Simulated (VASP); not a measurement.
Set up this calculation in VASP 6.6.1, as the native input.

```yaml
Task: single point
Functional: PBEsol
Potentials_or_basis: VASP PAW PBE potentials, release 64 (Ba_sv, F_h)
Cutoff: 1350 eV
k_mesh: 6 × 6 × 6
Occupations: gaussian, width 0.02 eV
Spin: no spin polarisation
Dipole_correction: no
Further_INCAR_settings: ALGO = Normal; EDIFF = 1e-06; NBANDS = 19
```

The structure of BaF2 lies in POSCAR:

```
BaF2
1.0
    0.0000000000      3.0690425867      3.0690425867
    3.0690425867      0.0000000000      3.0690425867
    3.0690425867      3.0690425867      0.0000000000
Ba F
1 2
Direct
    0.0000000000      0.0000000000      0.0000000000
    0.2500000000      0.2500000000      0.2500000000
    0.7500000000      0.7500000000      0.7500000000
```

These files were run (other wordings do the same):

INCAR

```
  ALGO = Normal
  EDIFF = 1E-6
  ENCUT = 1350
  GGA = PS
  GGA_COMPAT = F
  ISIF = 2
  ISMEAR = 0
  LASPH = T
  LCHARG = F
  LREAL = F
  LWAVE = F
  NBANDS = 19
  NELM = 120
  PREC = Accurate
  SIGMA = 0.02
```

KPOINTS

```
k-points
0
Gamma
  6 6 6
```

Potentials or basis: VASP PAW PBE potentials, release 64 (Ba_sv, F_h).

Launch:

```console
$ cat potpaw_PBE.64/Ba_sv/POTCAR potpaw_PBE.64/F_h/POTCAR > POTCAR
$ mpirun -np 1 vasp_std > vasp.out
```

Results of the run:

```json
{
  "Pressure": "1.2 GPa",
  "Band gap on the k mesh": "6.77 eV (least direct gap 6.85 eV)"
}
```

Caveat: the PAW data sets were made with another functional, which shifts forces and pressure a little; spin-orbit coupling is left out, which moves the levels of the heavy elements.

Wall time 78 s on 1 thread of Intel(R) Xeon(R) Platinum 8259CL CPU @ 2.50GHz (Skylake/Cascade Lake), on a shared host, peak memory 0.42 GiB.
